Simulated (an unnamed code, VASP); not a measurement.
# MgO2 in VASP and in the unnamed code

INCAR

```
SYSTEM = MgO2
PREC = Accurate
ENCUT = 840
EDIFF = 1E-6
ISMEAR = 0
SIGMA = 0.05
LREAL = .False.
LASPH = .True.
NELM = 120
ALGO = Normal
ISIF = 2
LWAVE = .False.
LCHARG = .True.
GGA = PS
LELF = .True.
LVHAR = .True.
NBANDS = 18
GGA_COMPAT = .False.
```

Contents of KPOINTS:

```
Automatic mesh
0
Gamma
  12 12 12
  0 0 0
```

The input POSCAR:

```
MgO2
1.0
    1.6047610160      0.9265092046      3.4939788749
   -1.6047610160      0.9265092046      3.4939788749
    0.0000000000     -1.8530184092      3.4939788749
Mg O
1 2
Direct
    0.0000000000      0.0000000000      0.0000000000
    0.4454813881      0.4454813881      0.4454813881
    0.5545186119      0.5545186119      0.5545186119
```

Input for the unnamed code:

```yaml
crystal:
  lattice:
    - [1.604761016, 0.9265092046, 3.4939788749]
    - [-1.604761016, 0.9265092046, 3.4939788749]
    - [0.0, -1.8530184092, 3.4939788749]
  atoms:
    - { symbol: Mg, position: [0.0, 0.0, 0.0] }
    - { symbol: O, position: [0.4454813881, 0.4454813881, 0.4454813881] }
    - { symbol: O, position: [0.5545186119, 0.5545186119, 0.5545186119] }
basis:
  ecutwfc: 420
kpoints:
  mp_grid: { grid: [12, 12, 12] }
hamiltonian:
  xc: pbesol
scf:
  occupations: { method: gaussian, width: 0.05 }
output:
  forces: true
  stress: true
  eigenvalues: true
```

Change from the starting cell: mode 9 (885.4 1/cm) frozen in, largest displacement +0.175 Å.

Alike in both runs: task single point; functional PBEsol; k mesh 12 × 12 × 12; occupations gaussian, width 0.05 eV; no spin polarisation.

|  | VASP | unnamed code |
| --- | --- | --- |
| version | VASP 6.6.1 | unnamed code |
| potentials or method | VASP PAW PBE potentials, release 64 (Mg_sv, O) | scalar-relativistic, plane waves, PAW |
| plane-wave cutoff (eV) | 840 | 420 |
| valence electrons in the cell | 22 | 22 |

The unnamed code gave:

- gap on the k mesh at the Fermi level (eV): 2.10
- least direct gap on the mesh (eV): 2.26
- rms of the force components (eV/Å): 10.626

What did VASP give for the same quantities?

gap on the k mesh at the Fermi level (eV): 2.12; least direct gap on the mesh (eV): 2.27; rms of the force components (eV/Å): 11.789.

VASP's potentials were made for PBE, not for PBEsol. Atom by atom the forces differ by 1.163 eV/Å (rms over components).

Noted on VASP's run: the standard files for N, O and F lose accuracy on very short bonds.

Cost of the runs:

|  | VASP | unnamed code |
| --- | --- | --- |
| wall time | not given | 2 s |
| run on | 1 core | 2 threads |
| processor | Intel Xeon 6975P-C (Granite Rapids) | Intel Xeon Platinum 8259CL (Skylake/Cascade Lake) |
| launch command | `mpirun -np 1 vasp_std > vasp.out` | `dft run input.yaml --threads 2 --pin off --max-ram 5120MiB --backend cpu --events-out ev --progress --plain --runs-dir out` |

Each run was timed once on a host shared with other jobs, which can slow it. A run may also have computed things that aren't shown. The unnamed code was a development build.
